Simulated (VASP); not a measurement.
# Cu (Fm-3m) in VASP: a series of runs

Cu is run at these levels: HF, LDA, revPBE; tasks: single point.

Everything below comes from runs of VASP 6.6.1. Logs are shortened: lines on timing, memory, paths and dates and some standing lists are left out, and cuts for length are marked.

### 1 The cell of the first run

The structure is cubic, space group Fm-3m (No. 225). The conventional cell has a = 3.615 Å, b = 3.615 Å, c = 3.615 Å, α = 90.00°, β = 90.00°, γ = 90.00°. Within 3.4 Å of Cu (site symmetry m-3m) lie 12 Cu at 2.56 Å.

### 2 Single point, HF

File POSCAR:

```
Cu
1.0
    0.0000000000      1.8075000000      1.8075000000
    1.8075000000      0.0000000000      1.8075000000
    1.8075000000      1.8075000000      0.0000000000
Cu
1
Direct
    0.0000000000      0.0000000000      0.0000000000
```

File INCAR.step1:

```
SYSTEM = Cu
PREC = Accurate ; ENCUT = 520
EDIFF = 1E-5 ; ISMEAR = -1
SIGMA = 0.05 ; LREAL = .FALSE.
LASPH = .TRUE. ; NELM = 60
ALGO = Normal ; ISIF = 2
LWAVE = .TRUE. ; LCHARG = .FALSE.
NBANDS = 12 ; GGA = PE
```

File INCAR.step2:

```
SYSTEM = Cu
PREC = Accurate ; ENCUT = 520
EDIFF = 1E-6 ; ISMEAR = -1
SIGMA = 0.05 ; LREAL = .FALSE.
LASPH = .TRUE. ; NELM = 60
ALGO = Normal ; ISIF = 2
LWAVE = .FALSE. ; LCHARG = .FALSE.
GGA = PE ; LHFCALC = .TRUE.
AEXX = 1.0 ; ALDAC = 0.0
AGGAC = 0.0 ; PRECFOCK = Normal
NBANDS = 12 ; ISTART = 1
```

File KPOINTS:

```
regular mesh
0
G
  7 7 7
  0 0 0
```

Potentials or basis: VASP PAW PBE potentials, release 64 (Cu).

The run is started by

```console
$ cat potpaw_PBE.64/Cu/POTCAR > POTCAR
$ cp INCAR.step1 INCAR
$ mpirun -np 1 vasp_std > vasp.out
$ cp INCAR.step2 INCAR
$ mpirun -np 1 vasp_std > vasp.out
```

OUTCAR:

```text
SYSTEM = Cu
   PREC = Accurate
   ENCUT = 520
   EDIFF = 1E-6
   ISMEAR = -1
   LREAL = .FALSE.
   LASPH = .TRUE.
   NELM = 60
   ISIF = 2
   GGA = PE
   LHFCALC = .TRUE.
   AEXX = 1.0
   PRECFOCK = Normal
   ISTART = 1

 ion  position               nearest neighbor table
   1  0.000  0.000  0.000-

  LATTYP: Found a face centered cubic cell.
 ALAT       =     3.6150000000

  Lattice vectors:

 A1 = (   0.0000000000,   1.8075000000,   1.8075000000)
 A2 = (   1.8075000000,   0.0000000000,   1.8075000000)
 A3 = (   1.8075000000,   1.8075000000,   0.0000000000)

Analysis of symmetry for initial positions (statically):
=====================================================================
 Subroutine PRICEL returns:
 Original cell was already a primitive cell.

 Routine SETGRP: Setting up the symmetry group for a
 face centered cubic supercell.

 Subroutine GETGRP returns: Found 48 space group operations
 (whereof 48 operations were pure point group operations)
 out of a pool of 48 trial point group operations.

The static configuration has the point symmetry O_h .

Analysis of symmetry for dynamics (positions and initial velocities):
=====================================================================
 Subroutine PRICEL returns:
 Original cell was already a primitive cell.

 Routine SETGRP: Setting up the symmetry group for a
 face centered cubic supercell.

 Subroutine GETGRP returns: Found 48 space group operations
 (whereof 48 operations were pure point group operations)
 out of a pool of 48 trial point group operations.

The dynamic configuration has the point symmetry O_h .

 Subroutine INISYM returns: Found 48 space group operations
 (whereof 48 operations are pure point group operations),
 and found     1 'primitive' translations

----------------------------------------------------------------------------------------

                                     Primitive cell

  volume of cell :      11.8104

  direct lattice vectors                    reciprocal lattice vectors
     0.000000000  1.807500000  1.807500000    -0.276625173  0.276625173  0.276625173
     1.807500000  0.000000000  1.807500000     0.276625173 -0.276625173  0.276625173
     1.807500000  1.807500000  0.000000000     0.276625173  0.276625173 -0.276625173

  length of vectors
     2.556191014  2.556191014  2.556191014     0.479128854  0.479128854  0.479128854

  position of ions in fractional coordinates (direct lattice)
     0.000000000  0.000000000  0.000000000

  ion indices of the primitive-cell ions
   primitive index   ion index
                 1           1

----------------------------------------------------------------------------------------

 KPOINTS: regular mesh

Automatic generation of k-mesh.
 Grid dimensions read from file:
 generate k-points for:    7    7    7

 Generating k-lattice:

  Cartesian coordinates                     Fractional coordinates (reciprocal lattice)
    -0.039517882  0.039517882  0.039517882     0.142857143  0.000000000  0.000000000
     0.039517882 -0.039517882  0.039517882     0.000000000  0.142857143  0.000000000
     0.039517882  0.039517882 -0.039517882     0.000000000  0.000000000  0.142857143

  Length of vectors
     0.068446979  0.068446979  0.068446979

  Shift w.r.t. Gamma in fractional coordinates (k-lattice)
     0.000000000  0.000000000  0.000000000

 Subroutine IBZKPT returns following result:
 ===========================================

 Found     20 irreducible k-points:

 Following reciprocal coordinates:
            Coordinates               Weight
  0.000000  0.000000  0.000000      1.000000
  0.142857  0.000000  0.000000      8.000000
  0.285714  0.000000  0.000000      8.000000
  0.428571  0.000000  0.000000      8.000000
  0.142857  0.142857  0.000000      6.000000
  0.285714  0.142857  0.000000     24.000000
[... 12 lines left out ...]
 -0.428571  0.428571  0.142857     24.000000
 -0.285714  0.428571  0.142857     24.000000
   k-points           NKPTS =     20   k-points in BZ     NKDIM =    343   number of bands    NBANDS=     12
   number of dos      NEDOS =    301   number of ions     NIONS =      1
   total plane-waves  NPLWV =   8000
   dimension x,y,z NGX =    20 NGY =   20 NGZ =   20
   dimension x,y,z NGXF=    40 NGYF=   40 NGZF=   40
   ions per type =               1
   NGX,Y,Z   is equivalent  to a cutoff of  13.01, 13.01, 13.01 a.u.
   NGXF,Y,Z  is equivalent  to a cutoff of  26.01, 26.01, 26.01 a.u.
 SYSTEM =  Cu
   PREC   = accura    normal or accurate (medium, high low for compatibility)
   ISTART =      1    job   : 0-new  1-cont  2-samecut
   ICHARG =      0    charge: 1-file 2-atom 10-const
   ISPIN  =      1    spin polarized calculation?
   LNONCOLLINEAR =      F non collinear calculations
   LSORBIT =      F    spin-orbit coupling
   LASPH  =      T    aspherical Exc in radial PAW
   ENCUT  =  520.0 eV  38.22 Ry    6.18 a.u.   4.75  4.75  4.75*2*pi/ulx,y,z
   NELM   =     60;   NELMIN=  2; NELMDL=  0     # of ELM steps
   EDIFF  = 0.1E-05   stopping-criterion for ELM
   LREAL  =      F    real-space projection
   EDIFFG = 0.1E-04   stopping-criterion for IOM
   NSW    =      0    number of steps for IOM
   IBRION =     -1    ionic relax: 0-MD 1-quasi-New 2-CG
   NFREE  =      0    steps in history (QN), initial steepest desc. (CG)
   ISIF   =      2    stress and relaxation
   ISYM   =      3    0-nonsym 1-usesym 2-fastsym
   POTIM  = 0.5000    time-step for ionic-motion
   TEBEG  =    0.0;   TEEND  =   0.0 temperature during run
   PSTRESS=    0.0 pullay stress
   NELECT =      11.0000    total number of electrons
   NUPDOWN=      -1.0000    fix difference up-down
   EMIN   =  10.00;   EMAX   =-10.00  energy-range for DOS
   EFERMI =   0.00;   METHOD = LEGACY
   ISMEAR =    -1;   SIGMA  =   0.05  broadening in eV -4-tet -1-fermi 0-gaus
   EFERMI_NEDOS =   21; number of points for ismear=-14 and -15
   IALGO  =     38    algorithm
   IMIX   =      1    mixing-type and parameters
     AMIX     =   0.40;   BMIX     =  1.00
     AMIX_MAG =   1.60;   BMIX_MAG =  1.00
  volume/ion in A,a.u.               =      11.81        79.70
  Fermi-wavevector in a.u.,A,eV,Ry     =   1.598763  3.021224 34.777078  2.556043
  Thomas-Fermi vector in A             =   2.696162
   LORBIT       =      0    0 simple, 1 ext, 2 COOP (PROOUT), +10 PAW based schemes
   GGA     = PE    functional components
   LHFCALC =     T    Hartree Fock is set to
   PRECFOCK=normal    Normal, Fast or Accurate (Low or Medium for compatibility)
   ENCUT4O =  -1.0   cutoff for four orbital integrals eV
   NKREDX  =     1    reduce k-point grid by
   NKREDY  =     1    reduce k-point grid by
   NKREDZ  =     1    reduce k-point grid by
   AEXX    =    1.0000 exact exchange contribution
   HFSCREEN=    0.0000 screening length (either q_TF or 0.3 A-1)
   HFSCREENC=   0.0000 screening length for correlation (either q_TF or 0.3 A-1)
   ENCUTFOCK=  -1.0 apply spherical cutoff to Coloumb kernel
   IVDW    =     0    specifies the selected vdW correction
   LEPSILON=     F    determine dielectric tensor
   LRPA    =     F    only Hartree local field effects (RPA)
 non-spin polarized calculation
  energy-cutoff  :      520.00
  volume of cell :       11.81
 maximum number of plane-waves:       331
  NGX = 16; NGY = 16; NGZ = 16

 number of electron      11.0000002 magnetization

 Free energy of the ion-electron system (eV)
  ---------------------------------------------------
  ext. energy  EPLUGINS =         0.00000000
  ---------------------------------------------------
  free energy    TOTEN  =        -3.76287354 eV

  energy without entropy =       -3.76168545  energy(sigma->0) =       -3.76227949

 E-fermi :   9.8891     XC(G=0):   0.0000

 val. band max:        5.9028125192   @ k =   0.4286   0.2857   0.0000
 cond. band min:       9.9059374092   @ k =   0.4286   0.4286   0.0000
 fundamental gap:      4.0031248900
 Fermi energy:         9.8891137973

 k-point     1 :       0.0000    0.0000    0.0000
  band No.  band energies     occupation
      1      -6.4180      2.00000
      2      -2.8313      2.00000
      3      -2.8313      2.00000
      4      -2.8313      2.00000
      5      -1.9802      2.00000
      6      -1.9802      2.00000
      7      37.4541      0.00000
      8      41.1271      0.00000
      9      41.1271      0.00000
     10      41.1271      0.00000
     11      44.3504      0.00000
     12      44.3504      0.00000

 k-point     2 :       0.1429    0.0000    0.0000
  band No.  band energies     occupation
      1      -5.3390      2.00000
      2      -2.8921      2.00000
      3      -2.6821      2.00000
      4      -2.6821      2.00000
      5      -1.9868      2.00000
      6      -1.9868      2.00000
      7      33.2919      0.00000
      8      38.2160      0.00000
      9      39.9488      0.00000
     10      39.9488      0.00000
     11      45.2641      0.00000
     12      46.0587      0.00000

 k-point     3 :       0.2857    0.0000    0.0000
  band No.  band energies     occupation
      1      -4.1980      2.00000
      2      -2.7255      2.00000
      3      -2.7255      2.00000
      4      -1.5736      2.00000
      5      -1.5736      2.00000
      6      -0.7527      2.00000
      7      25.3549      0.00000
      8      36.9910      0.00000
      9      38.7920      0.00000
     10      38.7920      0.00000
     11      43.8969      0.00000
     12      43.8969      0.00000
[... 226 lines left out ...]
 k-point    19 :      -0.4286    0.4286    0.1429
  band No.  band energies     occupation
      1      -4.2251      2.00000
      2      -3.9490      2.00000
      3      -1.9933      2.00000
      4      -1.4448      2.00000
      5      -0.7750      2.00000
      6      13.2819      0.00000
      7      23.5676      0.00000
      8      24.0829      0.00000
      9      25.7464      0.00000
     10      38.4489      0.00000
     11      41.4363      0.00000
     12      50.1663      0.00000

 k-point    20 :      -0.2857    0.4286    0.1429
  band No.  band energies     occupation
      1      -3.9440      2.00000
      2      -3.3913      2.00000
      3      -2.6790      2.00000
      4      -1.8254      2.00000
      5      -0.7833      2.00000
      6      17.9946      0.00000
      7      18.7156      0.00000
      8      22.4894      0.00000
      9      26.5552      0.00000
     10      40.2181      0.00000
     11      46.7236      0.00000
     12      47.4740      0.00000

------------------------ aborting loop because EDIFF is reached ----------------------------------------

  FORCE on cell =-STRESS in cart. coord.  units (eV):
  Direction    XX          YY          ZZ          XY          YZ          ZX
  --------------------------------------------------------------------------------------
  -------------------------------------------------------------------------------------
  Total        1.7051977      1.7051977      1.7051977     -0.0000000     -0.0000000      0.0000000
  in kB      231.3238517    231.3238517    231.3238517     -0.0000000     -0.0000000      0.0000000
  external PRESSURE =     231.3238517 kB  Pullay stress =       0.0000000 kB

 VOLUME and BASIS-vectors are now :
 -----------------------------------------------------------------------------
  energy-cutoff  :      520.00
  volume of cell :       11.81
      direct lattice vectors                 reciprocal lattice vectors
     0.000000000  1.807500000  1.807500000    -0.276625173  0.276625173  0.276625173
     1.807500000  0.000000000  1.807500000     0.276625173 -0.276625173  0.276625173
     1.807500000  1.807500000  0.000000000     0.276625173  0.276625173 -0.276625173

 POSITION                                       TOTAL-FORCE (eV/Angst)
 -----------------------------------------------------------------------------------
      0.00000      0.00000      0.00000         0.000000     -0.000000      0.000000
 -----------------------------------------------------------------------------------
    total drift:                                0.000000      0.000000      0.000000

  FREE ENERGIE OF THE ION-ELECTRON SYSTEM (eV)
  ---------------------------------------------------
  free  energy   TOTEN  =        -3.7628735403 eV

  energy  without entropy=       -3.7616854470  energy(sigma->0) =       -3.76227949
```

It took 18 min on 1 thread of AMD EPYC 7R13 (Zen 3), shared host; peak memory 0.1 GiB.

Results:

```
Free energy            : -3.7629 eV
Pressure               : 23.1 GPa
Band gap on the k mesh : zero (an odd number of electrons rules out a gap without spin polarisation)
```

Caveat: the k points lie up to 0.43 Å⁻¹ apart, too coarse for converged energies and pressures of a metal; the PAW data sets were made with another functional, which shifts forces and pressure a little.

### 3 Single point, LDA

This run uses another cell than the first one, of 12.05 Å³/atom.

File INCAR:

```
PREC = Accurate
ENCUT = 820
EDIFF = 1E-6
ISMEAR = -1
SIGMA = 0.05
LREAL = False
LASPH = True
NELM = 120
ALGO = Normal
ISIF = 2
LWAVE = False
LCHARG = False
GGA = CA
NBANDS = 16
GGA_COMPAT = False
```

File KPOINTS:

```
Automatic mesh
0
Gamma
  13 13 13
```

File POSCAR:

```
Cu
1.0
    0.0000000000      1.8194705475      1.8194705475
    1.8194705475      0.0000000000      1.8194705475
    1.8194705475      1.8194705475      0.0000000000
Cu
1
Direct
    0.0000000000      0.0000000000      0.0000000000
```

Potentials or basis: VASP PAW LDA potentials, release 64 (Cu_sv_GW).

The run is started by

```console
$ cat potpaw_LDA.64/Cu_sv_GW/POTCAR > POTCAR
$ mpirun -np 1 vasp_std > vasp.out
```

OUTCAR:

```text
PREC = Accurate
   ENCUT = 820
   EDIFF = 1E-6
   ISMEAR = -1
   LREAL = False
   LASPH = True
   NELM = 120
   ISIF = 2
   GGA = CA

 ion  position               nearest neighbor table
   1  0.000  0.000  0.000-

  LATTYP: Found a face centered cubic cell.
 ALAT       =     3.6389410950

  Lattice vectors:

 A1 = (   0.0000000000,   1.8194705475,   1.8194705475)
 A2 = (   1.8194705475,   0.0000000000,   1.8194705475)
 A3 = (   1.8194705475,   1.8194705475,   0.0000000000)

Analysis of symmetry for initial positions (statically):
=====================================================================
 Subroutine PRICEL returns:
 Original cell was already a primitive cell.

 Routine SETGRP: Setting up the symmetry group for a
 face centered cubic supercell.

 Subroutine GETGRP returns: Found 48 space group operations
 (whereof 48 operations were pure point group operations)
 out of a pool of 48 trial point group operations.

The static configuration has the point symmetry O_h .

Analysis of symmetry for dynamics (positions and initial velocities):
=====================================================================
 Subroutine PRICEL returns:
 Original cell was already a primitive cell.

 Routine SETGRP: Setting up the symmetry group for a
 face centered cubic supercell.

 Subroutine GETGRP returns: Found 48 space group operations
 (whereof 48 operations were pure point group operations)
 out of a pool of 48 trial point group operations.

The dynamic configuration has the point symmetry O_h .

 Subroutine INISYM returns: Found 48 space group operations
 (whereof 48 operations are pure point group operations),
 and found     1 'primitive' translations
[... 97 lines left out ...]
   IBRION =     -1    ionic relax: 0-MD 1-quasi-New 2-CG
   NFREE  =      0    steps in history (QN), initial steepest desc. (CG)
   ISIF   =      2    stress and relaxation
   ISYM   =      2    0-nonsym 1-usesym 2-fastsym
   POTIM  = 0.5000    time-step for ionic-motion
   TEBEG  =    0.0;   TEEND  =   0.0 temperature during run
   PSTRESS=    0.0 pullay stress
   NELECT =      19.0000    total number of electrons
   NUPDOWN=      -1.0000    fix difference up-down
   EMIN   =  10.00;   EMAX   =-10.00  energy-range for DOS
   EFERMI =   0.00;   METHOD = LEGACY
   ISMEAR =    -1;   SIGMA  =   0.05  broadening in eV -4-tet -1-fermi 0-gaus
   EFERMI_NEDOS =   21; number of points for ismear=-14 and -15
   IALGO  =     38    algorithm
   IMIX   =      4    mixing-type and parameters
     AMIX     =   0.40;   BMIX     =  1.00
     AMIX_MAG =   1.60;   BMIX_MAG =  1.00
  volume/ion in A,a.u.               =      12.05        81.29
  Fermi-wavevector in a.u.,A,eV,Ry     =   1.905626  3.601111 49.408339  3.631410
  Thomas-Fermi vector in A             =   2.943559
   LORBIT       =      0    0 simple, 1 ext, 2 COOP (PROOUT), +10 PAW based schemes
   GGA     = CA    functional components
   LHFCALC =     F    Hartree Fock is set to
   AEXX    =    0.0000 exact exchange contribution
   IVDW    =     0    specifies the selected vdW correction
   LEPSILON=     F    determine dielectric tensor
   LRPA    =     F    only Hartree local field effects (RPA)
 non-spin polarized calculation
  energy-cutoff  :      820.00
  volume of cell :       12.05
 maximum number of plane-waves:       654
   NGX = 13   NGY = 13   NGZ = 13

 number of electron      19.0000011 magnetization

 Free energy of the ion-electron system (eV)
  ---------------------------------------------------
  ext. energy  EPLUGINS =         0.00000000
  ---------------------------------------------------
  free energy    TOTEN  =        -4.80768312 eV

  energy without entropy =       -4.80502273  energy(sigma->0) =       -4.80635293

 E-fermi :   7.1139     XC(G=0): -13.6922

 val. band max:        6.9228597574   @ k =   0.4615   0.2308   0.0000
 cond. band min:       7.1195263596   @ k =   0.4615   0.3077   0.0000
 fundamental gap:      0.1966666023
 Fermi energy:         7.1138908415

 k-point     1 :       0.0000    0.0000    0.0000
  band No.  band energies     occupation
      1    -104.5071      2.00000
      2     -62.4103      2.00000
      3     -62.4103      2.00000
      4     -62.4103      2.00000
      5      -2.3045      2.00000
      6       3.9550      2.00000
[... 433 lines left out ...]
      3     -62.4365      2.00000
      4     -62.4307      2.00000
      5       2.1776      2.00000
      6       3.6231      2.00000
[... 8 lines left out ...]
     15      36.6270      0.00000
     16      36.8549      0.00000

 [... further k-points ...]
[... 5 lines left out ...]
  --------------------------------------------------------------------------------------
  -------------------------------------------------------------------------------------
  Total       -1.1782976     -1.1782976     -1.1782976     -0.0000000     -0.0000000      0.0000000
  in kB     -156.7113620   -156.7113620   -156.7113620     -0.0000000     -0.0000000      0.0000000
  external PRESSURE =    -156.7113620 kB  Pullay stress =       0.0000000 kB

 VOLUME and BASIS-vectors are now :
 -----------------------------------------------------------------------------
  energy-cutoff  :      820.00
  volume of cell :       12.05
      direct lattice vectors                 reciprocal lattice vectors
     0.000000000  1.819470547  1.819470547    -0.274805218  0.274805218  0.274805218
     1.819470547  0.000000000  1.819470547     0.274805218 -0.274805218  0.274805218
     1.819470547  1.819470547  0.000000000     0.274805218  0.274805218 -0.274805218

 POSITION                                       TOTAL-FORCE (eV/Angst)
 -----------------------------------------------------------------------------------
      0.00000      0.00000      0.00000        -0.000000     -0.000000     -0.000000
 -----------------------------------------------------------------------------------
    total drift:                               -0.000000     -0.000000      0.000000

  FREE ENERGIE OF THE ION-ELECTRON SYSTEM (eV)
  ---------------------------------------------------
  free  energy   TOTEN  =        -4.8076831248 eV

  energy  without entropy=       -4.8050227255  energy(sigma->0) =       -4.80635293
```

Wall time 37 s (1 thread of AMD EPYC 7R43 (Zen 3), shared host); peak memory 0.12 GiB.

What came out:

```yaml
Free_energy: -4.8077 eV
Pressure: -15.7 GPa
Band_gap_on_the_k_mesh: zero (an odd number of electrons rules out a gap without spin polarisation)
```

Caveat: the cell stands under tension.

[end of part 1 of 2]

The gap in the log of VASP goes by the Fermi energy; the results here count the filled bands.